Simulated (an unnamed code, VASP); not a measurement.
# One calculation of SnO, two programs

Contents of INCAR:

```
PREC = Accurate
ENCUT = 520
EDIFF = 1E-6
ISMEAR = 0
SIGMA = 0.1
LREAL = F
LASPH = T
NELM = 80
ALGO = Normal
ISIF = 2
LWAVE = F
LCHARG = F
GGA = PE
NBANDS = 50
```

The input KPOINTS:

```
regular mesh
0
Gamma
  1 1 1
```

The input POSCAR:

```
SnO
1.0
    2.5000000000     -2.8600000000      0.0000000000
    2.5000000000      2.8600000000      0.0000000000
    0.0000000000      0.0000000000     11.1200000000
Sn O
4 4
Direct
    0.0000000000      0.0000000000      0.0000000000
    0.0000000000      0.0000000000      0.5000000000
    0.5590000000      0.4410000000      0.2540000000
    0.4410000000      0.5590000000      0.7540000000
    0.9300000000      0.4300000000      0.3800000000
    0.0700000000      0.5700000000      0.8800000000
    0.5700000000      0.0700000000      0.3800000000
    0.4300000000      0.9300000000      0.8800000000
```

Input for the unnamed code:

```yaml
crystal:
  lattice:
    - [2.5, -2.86, 0.0]
    - [2.5, 2.86, 0.0]
    - [0.0, 0.0, 11.12]
  atoms:
    - { symbol: Sn, position: [0.0, 0.0, 0.0] }
    - { symbol: Sn, position: [0.0, 0.0, 0.5] }
    - { symbol: Sn, position: [0.559, 0.441, 0.254] }
    - { symbol: Sn, position: [0.441, 0.559, 0.754] }
    - { symbol: O, position: [0.93, 0.43, 0.38] }
    - { symbol: O, position: [0.07, 0.57, 0.88] }
    - { symbol: O, position: [0.57, 0.07, 0.38] }
    - { symbol: O, position: [0.43, 0.93, 0.88] }
basis:
  ecutwfc: 420
kpoints:
  mp_grid: { grid: [1, 1, 1] }
hamiltonian:
  xc: pbe
scf:
  occupations: { method: gaussian, width: 0.1 }
output:
  forces: true
  stress: true
  eigenvalues: true
```

Alike in both runs: task single point; functional PBE; k mesh 1 × 1 × 1; occupations gaussian, width 0.1 eV; no spin polarisation.

|  | VASP | unnamed code |
| --- | --- | --- |
| version | VASP 6.6.1 | unnamed code |
| potentials or method | VASP PAW PBE potentials, release 64 (Sn_d, O) | scalar-relativistic, plane waves, PAW |
| plane-wave cutoff (eV) | 520 | 420 |
| valence electrons in the cell | 80 | 80 |

|  | VASP | unnamed code | unnamed code less VASP |
| --- | --- | --- | --- |
| gap on the k mesh at the Fermi level (eV) | 0.04 | 0.04 | -0.002 |
| least direct gap on the mesh (eV) | 0.04 | 0.04 | -0.002 |
| pressure (GPa) | 16.0 | 15.9 | -0.17 |
| traceless stress, the component that is largest in VASP (GPa) | 20.85 | 20.85 | -0.001 |
| rms of the force components (eV/Å) | 2.986 | 2.965 | -0.0212 |

Atom by atom the forces differ by 0.049 eV/Å (rms over components). With one functional, cell and mesh, what is left measures potentials, basis and numerics.

The k mesh is coarse, so the values compare programs but aren't converged.

Time and hardware:

|  | unnamed code | VASP |
| --- | --- | --- |
| wall time | 2.1 s | not given |
| run on | 2 threads | 1 core |
| processor | Intel Xeon at 2.5 GHz (Skylake/Cascade Lake) | Intel Xeon 6975P-C (Granite Rapids) |
| launch command | `dft run input.yaml --threads 2 --pin off --max-ram 5120MiB --backend cpu --events-out ev --progress --plain --runs-dir out` | `mpirun -np 1 vasp_gam > vasp.out` |

Each run was timed once on a shared host, so it is rough. A run may also have computed things that aren't shown. The unnamed code was a development build.
